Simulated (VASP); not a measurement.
A run of VASP 6.6.1 is set up as follows.

File POSCAR:

```
CdHgS2
1.0
    2.0893007418      1.2062583457      6.8025831730
   -2.0893007418      1.2062583457      6.8025831730
    0.0000000000     -2.4125166913      6.8025831731
Cd Hg S
1 1 2
Direct
    1.0006510924      0.0006510924      0.0006510924
    0.4996895815      0.4996895815      0.4996895815
    0.3739237544      0.3739237544      0.3739237544
    0.8757355717      0.8757355717      0.8757355717
```

INCAR.step1

```
PREC     = Accurate       # precision mode
ENCUT    = 520            # plane-wave cutoff, eV
ISMEAR   = -1             # smearing method
SIGMA    = 0.05           # smearing width, eV
LREAL    = False          # projectors in reciprocal space
LASPH    = True           # aspherical terms in the spheres
NELM     = 100            # most SCF steps
NBANDS   = 26             # bands
GGA      = PE             # functional
ALGO     = Normal         # electronic algorithm
EDIFF    = 1E-4           # SCF threshold, eV
LWAVE    = True           # write WAVECAR
LCHARG   = False          # write CHGCAR
```

Contents of INCAR.step2:

```
PREC     = Accurate       # precision mode
ENCUT    = 520            # plane-wave cutoff, eV
EDIFF    = 1E-6           # SCF threshold, eV
ISMEAR   = -1             # smearing method
SIGMA    = 0.05           # smearing width, eV
LREAL    = False          # projectors in reciprocal space
LASPH    = True           # aspherical terms in the spheres
NELM     = 100            # most SCF steps
ALGO     = Normal         # electronic algorithm
ISIF     = 2              # what is computed and relaxed
LWAVE    = False          # write WAVECAR
LCHARG   = True           # write CHGCAR
METAGGA  = R2SCAN         # meta-GGA
LMIXTAU  = True         
LELF     = True           # ELF
LVHAR    = True         
NBANDS   = 26             # bands
ISTART   = 1
```

File KPOINTS:

```
Automatic mesh
0
Gamma
  6 6 6
```

Potentials or basis: VASP PAW PBE potentials, release 64 (Cd, Hg, S).

Run with:

```sh
$ cat potpaw_PBE.64/Cd/POTCAR potpaw_PBE.64/Hg/POTCAR potpaw_PBE.64/S/POTCAR > POTCAR
$ cp INCAR.step1 INCAR
$ mpirun -np 1 vasp_std > vasp.out
$ cp INCAR.step2 INCAR
$ mpirun -np 1 vasp_std > vasp.out
```

(1) Predict the largest force.

(2) Predict the band gap on the k mesh.

Answers

(1) 0.004 eV/Å.

(2) 0.50 eV.

Caveat: the PAW data sets were made with another functional, which shifts forces and pressure a little; spin-orbit coupling is left out, which moves the levels of the heavy elements.

Run time: the r2SCAN single point behind this (4 atoms in its input) took 30 min of wall time on one MPI rank of AMD EPYC 7R43 (Zen 3). The host was shared with other jobs, which can slow a run.
